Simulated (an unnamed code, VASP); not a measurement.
**One calculation of HfBeC2N, two programs**

```
Hf Be C N
1.0
     3.43608    0.00000    0.00000
     0.00000    3.43608    0.00000
     0.00000    0.00000    3.83735
Hf Be C N
1 1 2 1
Direct
  0.50000 0.50000 0.50000
  0.00000 0.00000 0.00000
  0.50000 0.00000 0.00000
  0.00000 0.50000 0.00000
  0.00000 0.00000 0.50000
```

Alike in both runs: task relaxation of cell and atoms; functional PBE; k mesh 12 × 12 × 10; occupations gaussian, width 0.1 eV; no spin polarisation.

|  | VASP | unnamed code |
| --- | --- | --- |
| version | VASP 6.6.1 | unnamed code |
| potentials or method | VASP PAW PBE potentials, release 64 (Hf_pv, Be, C, N) | scalar-relativistic, plane waves, PAW |
| plane-wave cutoff (eV) | 600 | 420 |
| valence electrons in the cell | 25 | 41 |

```csv
,VASP,unnamed code,unnamed code less VASP
"gap on the k mesh at the Fermi level, each at its own relaxed structure (eV)",none,none,-
relaxed volume (Å³/atom),9.33,9.42,+0.089
relaxed length of the cell vector where the two differ most in proportion (Å),4.330,4.360,+0.0303
```

A gap of «none» marks a metal or a gap that the smearing closes. VASP's potentials hold 25 valence electrons a cell and the unnamed code's 41, so a difference there can come from the potentials and not from the codes.

Spin-orbit coupling is off throughout.

Time and hardware:

|  | VASP | unnamed code |
| --- | --- | --- |
| wall time | not given | 122 s |
| run on | 1 core | 1 thread |
| processor | virtual AMD Turin | Intel Xeon Platinum 8488C (Sapphire Rapids) |
| launch command | `mpirun -np 1 vasp_std > vasp.out` | `dft run input.yaml --threads 1 --pin off --max-ram 2048MiB --backend cpu --events-out ev --progress --plain --runs-dir out` |

Each time is that of a single run on a host shared with other jobs, which can slow it. The unnamed code's time covers its whole relaxation, of 15 steps. The unnamed code was a development build. These times show the scale of the cost.
